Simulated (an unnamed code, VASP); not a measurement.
# Na in VASP and in the unnamed code

```
Na
1.0
     3.84088    0.00000    0.00000
    -1.92044    3.32630    0.00000
     0.00000    0.00000    6.27470
Na
2
Direct
  0.33333 0.66667 0.25000
  0.66667 0.33333 0.75000
```

Change from the starting cell: volume scaled by 1.06.

Alike in both runs: task single point; functional PBE; k mesh 13 × 13 × 7; occupations fermi-dirac, width 0.05 eV; no spin polarisation.

|  | VASP | unnamed code |
| --- | --- | --- |
| version | VASP 6.6.1 | unnamed code |
| potentials or method | VASP PAW PBE potentials, release 64 (Na_pv), cutoff 520 eV | all-electron LAPW, scalar-relativistic |

|  | VASP | unnamed code | unnamed code less VASP |
| --- | --- | --- | --- |
| pressure (GPa) | -0.5 | -0.5 | 0.00 |
| traceless stress, the component that is largest in VASP (GPa) | 0.07 | 0.07 | +0.003 |

The unnamed code ran all-electron here, and VASP with PAW potentials.

How long it took:

|  | VASP | unnamed code |
| --- | --- | --- |
| wall time | not given | 3.9 s |
| run on | 1 core | 1 thread |
| processor | virtual AMD Turin | Intel Xeon 6975P-C (Granite Rapids) |
| launch command | `mpirun -np 1 vasp_std > vasp.out` | `dft run input.yaml --threads 1 --pin off --max-ram 3072MiB --backend cpu --events-out ev --progress --plain --runs-dir out` |

Each time is that of a single run on a host shared with other jobs, which can slow it. A run may also have computed things that aren't shown. The unnamed code was a development build.
